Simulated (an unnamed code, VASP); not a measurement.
# HgTe in VASP and in the unnamed code

File INCAR:

```
PREC = Accurate
ENCUT = 520
EDIFF = 1E-6
ISMEAR = -1
SIGMA = 0.02
LREAL = F
LASPH = T
NELM = 100
ALGO = Normal
ISIF = 2
LWAVE = F
LCHARG = F
NBANDS = 16
```

File KPOINTS:

```
Automatic mesh
0
Gamma
  6 6 6
```

The input POSCAR:

```
HgTe
1.0
    0.0000000000      3.2891972678      3.2891972678
    3.2891972678      0.0000000000      3.2891972678
    3.2891972678      3.2891972678      0.0000000000
Hg Te
1 1
Direct
    0.0000000000      0.0000000000      0.0000000000
    0.2500000000      0.2500000000      0.2500000000
```

Input for the unnamed code:

```yaml
crystal:
  lattice:
    - [0.0, 3.2891972678, 3.2891972678]
    - [3.2891972678, 0.0, 3.2891972678]
    - [3.2891972678, 3.2891972678, 0.0]
  atoms:
    - { symbol: Hg, position: [0.0, 0.0, 0.0] }
    - { symbol: Te, position: [0.25, 0.25, 0.25] }
kpoints:
  mp_grid: { grid: [6, 6, 6] }
  band_path:
    path:
      - [0.0, 0.0, 0.0]
      - [-0.5, -0.5, 0.0]
      - [-0.375, -0.375, 0.25]
      - [-0.375, 0.0, 0.375]
      - [0.0, 0.0, 0.5]
      - [-0.5, -0.25, 0.25]
    npoints: 1
hamiltonian:
  xc: lda
scf:
  occupations: { method: fermi_dirac, width: 0.02 }
  n_extra_bands: 4
output:
  forces: true
  stress: true
  eigenvalues: true
  write_density: true
  write_potential: true
  elf: true
  volumetric_format: npy
```

Alike in both runs: task single point; functional LDA; k mesh 6 × 6 × 6; occupations fermi-dirac, width 0.02 eV; no spin polarisation.

```csv
,VASP,unnamed code
version,VASP 6.6.1,unnamed code
potentials or method,"VASP PAW LDA potentials, release 64 (Hg, Te)","plane waves, PAW"
plane-wave cutoff (eV),520,420
valence electrons in the cell,18,36
```

The unnamed code gave:

- pressure (GPa): -2.6

Task: Which values does VASP return?

Result: Pressure (GPa): -2.4.

LDA's correlation is that of Perdew and Zunger in VASP and of Perdew and Wang (1992) in the unnamed code. VASP's potentials hold 18 valence electrons a cell and the unnamed code's 36, so a difference there can come from the potentials and not from the codes.

Neither program's run includes spin-orbit coupling.

Run times:

|  | VASP | unnamed code |
| --- | --- | --- |
| wall time | not given | 1.9 s |
| run on | 1 core | 2 threads |
| processor | AMD EPYC 7R43 (Zen 3) | not recorded |
| launch command | `mpirun -np 1 vasp_std > vasp.out` | `dft run input.yaml --threads 2 --pin off --max-ram 2211MiB --backend cpu --events-out ev --progress --plain --runs-dir out` |

Each run was timed once on a host shared with other jobs, which can slow it. A run may also have computed things that aren't shown. The unnamed code was a development build. These times show the scale of the cost.
